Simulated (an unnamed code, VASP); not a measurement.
## Sn3GeO: VASP beside the unnamed code

INCAR

```
SYSTEM = Sn3GeO
PREC = Accurate ; ENCUT = 520
EDIFF = 1E-7 ; ISMEAR = 0
SIGMA = 0.05 ; LREAL = .FALSE.
LASPH = .TRUE. ; NELM = 80
ALGO = Normal ; ISIF = 2
LWAVE = .FALSE. ; LCHARG = .FALSE.
NBANDS = 39
```

The input KPOINTS:

```
regular mesh
0
G
  4 4 4
  0 0 0
```

The input POSCAR:

```
Sn3GeO
1.0
    4.8000000000      0.0000000000      0.0000000000
    0.0000000000      4.8000000000      0.0000000000
    0.0000000000      0.0000000000      4.8000000000
Ge O Sn
1 1 3
Direct
    0.0000000000      0.0000000000      0.0000000000
    0.5000000000      0.5000000000      0.5000000000
    0.5000000000      0.5000000000      0.0000000000
    0.5000000000      0.0000000000      0.5000000000
    0.0000000000      0.5000000000      0.5000000000
```

Input for the unnamed code:

```yaml
crystal:
  lattice:
    - [4.8, 0.0, 0.0]
    - [0.0, 4.8, 0.0]
    - [0.0, 0.0, 4.8]
  atoms:
    - { symbol: Ge, position: [0.0, 0.0, 0.0] }
    - { symbol: O, position: [0.5, 0.5, 0.5] }
    - { symbol: Sn, position: [0.5, 0.5, 0.0] }
    - { symbol: Sn, position: [0.5, 0.0, 0.5] }
    - { symbol: Sn, position: [0.0, 0.5, 0.5] }
basis:
  ecutwfc: 420
kpoints:
  mp_grid: { grid: [4, 4, 4] }
hamiltonian:
  xc: lda
scf:
  occupations: { method: gaussian, width: 0.05 }
output:
  forces: true
  stress: true
  eigenvalues: true
```

Alike in both runs: task single point; functional LDA; k mesh 4 × 4 × 4; occupations gaussian, width 0.05 eV; no spin polarisation.

|  | VASP | unnamed code |
| --- | --- | --- |
| version | VASP 6.6.1 | unnamed code |
| potentials or method | VASP PAW LDA potentials, release 64 (Ge_d, O, Sn_d) | scalar-relativistic, plane waves, PAW |
| plane-wave cutoff (eV) | 520 | 420 |
| valence electrons in the cell | 62 | 62 |

```tsv
	VASP	unnamed code	unnamed code less VASP
gap on the k mesh at the Fermi level (eV)	none	none	-
pressure (GPa)	-2.9	-2.8	+0.04
```

LDA's correlation is that of Perdew and Zunger in VASP and of Perdew and Wang (1992) in the unnamed code. A gap of «none» marks a metal or a gap that the smearing closes.

How long it took:

|  | VASP | unnamed code |
| --- | --- | --- |
| wall time | not given | 5.7 s |
| run on | 1 core | 1 thread |
| processor | AMD EPYC 9R45 (Zen 5) | Arm Neoverse N1 |
| launch command | `mpirun -np 1 vasp_std > vasp.out` | `dft run input.yaml --threads 1 --pin off --max-ram 1280MiB --backend cpu --events-out ev --progress --plain --runs-dir out` |

Each run was timed once on a shared host, so it is rough. A time includes anything else that the run computed. The unnamed code was a development build. These times show the scale of the cost.
